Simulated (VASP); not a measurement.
# Os (I4/mmm) in VASP: a series of runs

Runs on Os. Level: PBEsol. Tasks: single point.

Program: VASP 6.6.1. These are calculated values, not measurements. Logs are shortened: lines on timing, memory, paths and dates and some standing lists are left out, and cuts for length are marked.

### Step 1. The cell of the first run

It takes space group I4/mmm (No. 139, tetragonal). The conventional cell has a = 2.751 Å, b = 2.751 Å, c = 3.968 Å, α = 90.00°, β = 90.00°, γ = 90.00°. Os (site symmetry 4/mmm) has 12 Os at 2.75 to 2.78 Å within 3.6 Å.

### Step 2. Single point, PBEsol (zz strain of +2 %)

File INCAR:

```
  PREC = Accurate
  ENCUT = 600
  EDIFF = 1E-6
  ISMEAR = -1
  SIGMA = 0.05
  LREAL = False
  LASPH = True
  NELM = 120
  ALGO = Normal
  ISIF = 2
  LWAVE = False
  LCHARG = True
  GGA = PS
  LELF = True
  LVHAR = True
  NBANDS = 10
  GGA_COMPAT = False
```

File KPOINTS:

```
regular mesh
0
Gamma
  14 14 14
```

File POSCAR:

```
Os
1.0
    0.0000000000      1.9450000000      1.9839000000
    1.9450000000      0.0000000000      1.9839000000
    1.9450000000      1.9450000000      0.0000000000
Os
1
Direct
    0.0000000000      0.0000000000      0.0000000000
```

Potentials or basis: VASP PAW PBE potentials, release 64 (Os).

Started as:

```console
cat potpaw_PBE.64/Os/POTCAR > POTCAR
mpirun -np 1 vasp_std > vasp.out
```

OUTCAR:

```text
PREC = Accurate
   ENCUT = 600
   EDIFF = 1E-6
   ISMEAR = -1
   LREAL = False
   LASPH = True
   NELM = 120
   ISIF = 2
   GGA = PS

 ion  position               nearest neighbor table
   1  0.000  0.000  0.000-

  LATTYP: Found a body centered tetragonal cell.
 ALAT       =     2.7506453788
 C/A-ratio  =     1.4424978336

  Lattice vectors:

 A1 = (  -1.9450000000,   0.0000000000,   1.9839000000)
 A2 = (   1.9450000000,   0.0000000000,   1.9839000000)
 A3 = (   0.0000000000,   1.9450000000,  -1.9839000000)

Analysis of symmetry for initial positions (statically):
=====================================================================
 Subroutine PRICEL returns:
 Original cell was already a primitive cell.

 Routine SETGRP: Setting up the symmetry group for a
 body centered tetragonal supercell.

 Subroutine GETGRP returns: Found 16 space group operations
 (whereof 16 operations were pure point group operations)
 out of a pool of 16 trial point group operations.

The static configuration has the point symmetry D_4h.

Analysis of symmetry for dynamics (positions and initial velocities):
=====================================================================
 Subroutine PRICEL returns:
 Original cell was already a primitive cell.

 Routine SETGRP: Setting up the symmetry group for a
 body centered tetragonal supercell.

 Subroutine GETGRP returns: Found 16 space group operations
 (whereof 16 operations were pure point group operations)
 out of a pool of 16 trial point group operations.

The dynamic configuration has the point symmetry D_4h.

 Subroutine INISYM returns: Found 16 space group operations
 (whereof 16 operations are pure point group operations),
 and found     1 'primitive' translations

----------------------------------------------------------------------------------------

                                     Primitive cell

  volume of cell :      15.0103

  direct lattice vectors                    reciprocal lattice vectors
     0.000000000  1.945000000  1.983900000    -0.257069409  0.257069409  0.252028832
     1.945000000  0.000000000  1.983900000     0.257069409 -0.257069409  0.252028832
     1.945000000  1.945000000  0.000000000     0.257069409  0.257069409 -0.252028832

  length of vectors
     2.778288000  2.778288000  2.750645379     0.442366244  0.442366244  0.442366244

  position of ions in fractional coordinates (direct lattice)
     0.000000000  0.000000000  0.000000000

  ion indices of the primitive-cell ions
   primitive index   ion index
                 1           1

----------------------------------------------------------------------------------------

 KPOINTS: regular mesh

Automatic generation of k-mesh.
 Grid dimensions read from file:
 generate k-points for:   14   14   14

 Generating k-lattice:

  Cartesian coordinates                     Fractional coordinates (reciprocal lattice)
    -0.018362101  0.018362101  0.018002059     0.071428571  0.000000000  0.000000000
     0.018362101 -0.018362101  0.018002059     0.000000000  0.071428571  0.000000000
     0.018362101  0.018362101 -0.018002059    -0.000000000 -0.000000000  0.071428571

  Length of vectors
     0.031597589  0.031597589  0.031597589

  Shift w.r.t. Gamma in fractional coordinates (k-lattice)
     0.000000000  0.000000000  0.000000000

 Subroutine IBZKPT returns following result:
 ===========================================

 Found    244 irreducible k-points:

 Following reciprocal coordinates:
            Coordinates               Weight
  0.000000  0.000000  0.000000      1.000000
  0.071429  0.000000  0.000000      8.000000
  0.142857 -0.000000  0.000000      8.000000
  0.214286  0.000000  0.000000      8.000000
  0.285714 -0.000000  0.000000      8.000000
  0.357143  0.000000  0.000000      8.000000
[... 16 lines left out ...]
  0.214286  0.142857  0.000000      8.000000
  0.285714  0.142857  0.000000      8.000000
 [... further k-points ...]
   k-points           NKPTS =    244   k-points in BZ     NKDIM =    244   number of bands    NBANDS=     10
   number of dos      NEDOS =    301   number of ions     NIONS =      1
   total plane-waves  NPLWV =  13824
   dimension x,y,z NGX =    24 NGY =   24 NGZ =   24
   dimension x,y,z NGXF=    48 NGYF=   48 NGZF=   48
   ions per type =               1
   NGX,Y,Z   is equivalent  to a cutoff of  14.36, 14.36, 14.51 a.u.
   NGXF,Y,Z  is equivalent  to a cutoff of  28.72, 28.72, 29.01 a.u.
 SYSTEM =  unknown system
   PREC   = accura    normal or accurate (medium, high low for compatibility)
   ISTART =      0    job   : 0-new  1-cont  2-samecut
   ICHARG =      2    charge: 1-file 2-atom 10-const
   ISPIN  =      1    spin polarized calculation?
   LNONCOLLINEAR =      F non collinear calculations
   LSORBIT =      F    spin-orbit coupling
   LASPH  =      T    aspherical Exc in radial PAW
   ENCUT  =  600.0 eV  44.10 Ry    6.64 a.u.   5.55  5.55  5.49*2*pi/ulx,y,z
   NELM   =    120;   NELMIN=  2; NELMDL= -5     # of ELM steps
   EDIFF  = 0.1E-05   stopping-criterion for ELM
   LREAL  =      F    real-space projection
   EDIFFG = 0.1E-04   stopping-criterion for IOM
   NSW    =      0    number of steps for IOM
   IBRION =     -1    ionic relax: 0-MD 1-quasi-New 2-CG
   NFREE  =      0    steps in history (QN), initial steepest desc. (CG)
   ISIF   =      2    stress and relaxation
   ISYM   =      2    0-nonsym 1-usesym 2-fastsym
   POTIM  = 0.5000    time-step for ionic-motion
   TEBEG  =    0.0;   TEEND  =   0.0 temperature during run
   PSTRESS=    0.0 pullay stress
   NELECT =       8.0000    total number of electrons
   NUPDOWN=      -1.0000    fix difference up-down
   EMIN   =  10.00;   EMAX   =-10.00  energy-range for DOS
   EFERMI =   0.00;   METHOD = LEGACY
   ISMEAR =    -1;   SIGMA  =   0.05  broadening in eV -4-tet -1-fermi 0-gaus
   EFERMI_NEDOS =   21; number of points for ismear=-14 and -15
   IALGO  =     38    algorithm
   IMIX   =      4    mixing-type and parameters
     AMIX     =   0.40;   BMIX     =  1.00
     AMIX_MAG =   1.60;   BMIX_MAG =  1.00
  volume/ion in A,a.u.               =      15.01       101.29
  Fermi-wavevector in a.u.,A,eV,Ry     =   1.327319  2.508268 23.970398  1.761775
  Thomas-Fermi vector in A             =   2.456640
   LORBIT       =      0    0 simple, 1 ext, 2 COOP (PROOUT), +10 PAW based schemes
   GGA     = PS    functional components
   LHFCALC =     F    Hartree Fock is set to
   AEXX    =    0.0000 exact exchange contribution
   IVDW    =     0    specifies the selected vdW correction
   LEPSILON=     F    determine dielectric tensor
   LRPA    =     F    only Hartree local field effects (RPA)
 non-spin polarized calculation
  energy-cutoff  :      600.00
  volume of cell :       15.01
 maximum number of plane-waves:       532
 NGX is ok and might be reduce to    24

 number of electron       8.0000000 magnetization

 Free energy of the ion-electron system (eV)
  ---------------------------------------------------
  ext. energy  EPLUGINS =         0.00000000
  ---------------------------------------------------
  free energy    TOTEN  =       -12.00295362 eV

  energy without entropy =      -11.99273825  energy(sigma->0) =      -11.99784594

 E-fermi :   8.1166     XC(G=0): -13.7533

 val. band max:        8.1130797852   @ k =   0.2857   0.0714   0.0000
 cond. band min:       8.1197315755   @ k =  -0.2143   0.1429   0.0714
 fundamental gap:      0.0066517903
 Fermi energy:         8.1165768618

 k-point     1 :       0.0000    0.0000    0.0000
  band No.  band energies     occupation
      1      -2.0897      2.00000
      2       5.2638      2.00000
      3       5.5288      2.00000
      4       5.5288      2.00000
      5       8.0106      1.78572
      6       8.3515      0.01804
      7      22.4658      0.00000
      8      27.4391      0.00000
      9      28.0467      0.00000
     10      28.0467      0.00000

 k-point     2 :       0.0714    0.0000    0.0000
  band No.  band energies     occupation
      1      -1.8688      2.00000
      2       5.2464      2.00000
      3       5.5152      2.00000
      4       5.6273      2.00000
      5       7.9524      1.92777
      6       8.2765      0.07840
      7      22.8661      0.00000
      8      26.7025      0.00000
      9      28.0456      0.00000
     10      28.4327      0.00000

 k-point     3 :       0.1429   -0.0000    0.0000
  band No.  band energies     occupation
      1      -1.2441      2.00000
      2       5.0030      2.00000
      3       5.6804      2.00000
      4       5.8607      2.00000
      5       7.8762      1.98380
      6       8.1416      0.75468
      7      23.8582      0.00000
      8      24.9164      0.00000
      9      29.0927      0.00000
     10      29.5329      0.00000

 k-point     4 :       0.2143    0.0000    0.0000
  band No.  band energies     occupation
      1      -0.3560      2.00000
      2       4.7826      2.00000
      3       5.7881      2.00000
      4       6.0206      2.00000
      5       8.0555      1.54484
      6       8.2107      0.26443
      7      22.9187      0.00000
      8      25.0898      0.00000
      9      30.7134      0.00000
     10      31.1628      0.00000

 k-point     5 :       0.2857   -0.0000    0.0000
  band No.  band energies     occupation
      1       0.4865      2.00000
      2       4.9872      2.00000
      3       5.6577      2.00000
      4       5.9254      2.00000
      5       8.6504      0.00005
      6       8.6899      0.00002
      7      21.1186      0.00000
      8      24.7338      0.00000
      9      31.8506      0.00000
     10      32.0843      0.00000

 k-point     6 :       0.3571    0.0000    0.0000
  band No.  band energies     occupation
      1       0.9353      2.00000
      2       5.4230      2.00000
      3       5.6986      2.00000
      4       5.9186      2.00000
      5       9.4017      0.00000
      6       9.4549      0.00000
      7      19.1460      0.00000
      8      23.2892      0.00000
      9      29.9120      0.00000
     10      30.1243      0.00000
[... 183 lines left out ...]
 k-point    21 :      -0.0714    0.0714    0.0000
  band No.  band energies     occupation
      1      -1.5042      2.00000
      2       5.1464      2.00000
      3       5.5712      2.00000
      4       5.7668      2.00000
      5       7.9810      1.87531
      6       8.0854      1.30191
      7      23.5012      0.00000
      8      25.8642      0.00000
      9      27.7434      0.00000
     10      29.4331      0.00000

 k-point    22 :       0.1429    0.1429    0.0000
  band No.  band energies     occupation
      1      -0.9846      2.00000
      2       4.4612      2.00000
      3       6.2063      2.00000
      4       6.2063      2.00000
      5       7.0169      2.00000
      6       8.6823      0.00002
      7      24.4483      0.00000
      8      26.1863      0.00000
      9      28.2227      0.00000
     10      28.2227      0.00000

 k-point    23 :       0.2143    0.1429    0.0000
  band No.  band energies     occupation
      1      -0.3042      2.00000
      2       4.1393      2.00000
      3       6.1868      2.00000
      4       6.5304      2.00000
      5       7.0525      2.00000
      6       8.8554      0.00000
      7      25.1052      0.00000
      8      25.5682      0.00000
      9      28.2783      0.00000
     10      28.7583      0.00000

 k-point    24 :       0.2857    0.1429    0.0000
  band No.  band energies     occupation
      1       0.5749      2.00000
      2       3.9717      2.00000
      3       5.6586      2.00000
      4       6.6715      2.00000
      5       7.8900      1.97869
      6       9.2082      0.00000
      7      23.2876      0.00000
      8      26.1217      0.00000
      9      28.2797      0.00000
     10      28.9614      0.00000

 [... further k-points ...]

------------------------ aborting loop because EDIFF is reached ----------------------------------------

  FORCE on cell =-STRESS in cart. coord.  units (eV):
  Direction    XX          YY          ZZ          XY          YZ          ZX
  --------------------------------------------------------------------------------------
  -------------------------------------------------------------------------------------
  Total       -2.2792072     -2.2792072     -2.7599219      0.0000000      0.0000000     -0.0000000
  in kB     -243.2794343   -243.2794343   -294.5902669      0.0000000      0.0000000     -0.0000000
  external PRESSURE =    -260.3830452 kB  Pullay stress =       0.0000000 kB

 VOLUME and BASIS-vectors are now :
 -----------------------------------------------------------------------------
  energy-cutoff  :      600.00
  volume of cell :       15.01
      direct lattice vectors                 reciprocal lattice vectors
     0.000000000  1.945000000  1.983900000    -0.257069409  0.257069409  0.252028832
     1.945000000  0.000000000  1.983900000     0.257069409 -0.257069409  0.252028832
     1.945000000  1.945000000  0.000000000     0.257069409  0.257069409 -0.252028832

 POSITION                                       TOTAL-FORCE (eV/Angst)
 -----------------------------------------------------------------------------------
      0.00000      0.00000      0.00000         0.000000      0.000000      0.000000
 -----------------------------------------------------------------------------------
    total drift:                               -0.000000      0.000000      0.000000

  FREE ENERGIE OF THE ION-ELECTRON SYSTEM (eV)
  ---------------------------------------------------
  free  energy   TOTEN  =       -12.0029536244 eV

  energy  without entropy=      -11.9927382497  energy(sigma->0) =      -11.99784594
```

It took 48 s on 1 thread of Intel Xeon 8481C, shared host; peak memory 0.18 GiB.

What came out:

```yaml
Free_energy: -12.0030 eV
Pressure: -26.0 GPa
Band_gap_on_the_k_mesh: zero (bands 4 and 5 overlap by 3.53 eV)
```

Caveat: the cell differs from its parent crystal (zz strain of +2 %); the stress differs along the axes, from -29 to -24 GPa; the PAW data sets were made with another functional, which shifts forces and pressure a little; spin-orbit coupling is left out, which moves the levels of the heavy elements.

### Step 3. Single point, PBEsol (zz strain of +3 %)

File INCAR:

```
PREC = Accurate
ENCUT = 600
EDIFF = 1E-6
ISMEAR = -1
SIGMA = 0.05
LREAL = F
LASPH = T
NELM = 120
ALGO = Normal
ISIF = 2
LWAVE = F
LCHARG = F
GGA = PS
NBANDS = 10
GGA_COMPAT = F
```

KPOINTS is that of step 2.

File POSCAR:

```
Os
1.0
    0.0000000000      1.9450000000      2.0033500000
    1.9450000000      0.0000000000      2.0033500000
    1.9450000000      1.9450000000      0.0000000000
Os
1
Direct
    0.0000000000      0.0000000000      0.0000000000
```

Potentials or basis: VASP PAW PBE potentials, release 64 (Os).

Started as:

```console
cat potpaw_PBE.64/Os/POTCAR > POTCAR
mpirun -np 1 vasp_std > vasp.out
```

Wall time 23 s (1 thread of Intel Xeon (Emerald Rapids), shared host); peak memory 0.18 GiB.

It converged, with:

```yaml
Free_energy: -11.9738 eV
Pressure: -28.8 GPa
Band_gap_on_the_k_mesh: zero (bands 4 and 5 overlap by 3.58 eV)
```

Stress tensor (GPa, compression positive):
```
-26.19   0.00   0.00
  0.00 -26.19   0.00
  0.00   0.00 -34.05
```

Levels at points of the mesh, in eV from the Fermi level:
| k point | band 2 | band 3 | band 4 | band 5 | band 6 | band 7 |
| --- | --- | --- | --- | --- | --- | --- |
| (0.00, 0.00, 0.00) | -2.90 | -2.51 | -2.51 | -0.20 | 0.31 | 14.36 |
| (0.50, 0.00, 0.00) | -2.97 | -2.57 | -0.17 | 2.08 | 2.30 | 8.04 |
| (0.50, 0.50, 0.00) | -6.10 | 1.82 | 2.18 | 2.77 | 2.77 | 10.52 |
| (0.50, 0.00, 0.50) | -6.12 | 2.13 | 2.41 | 2.60 | 3.00 | 11.27 |

Caveat: the cell differs from its parent crystal (zz strain of +3 %); the stress differs along the axes, from -34 to -26 GPa; the PAW data sets were made with another functional, which shifts forces and pressure a little; spin-orbit coupling is left out, which moves the levels of the heavy elements.
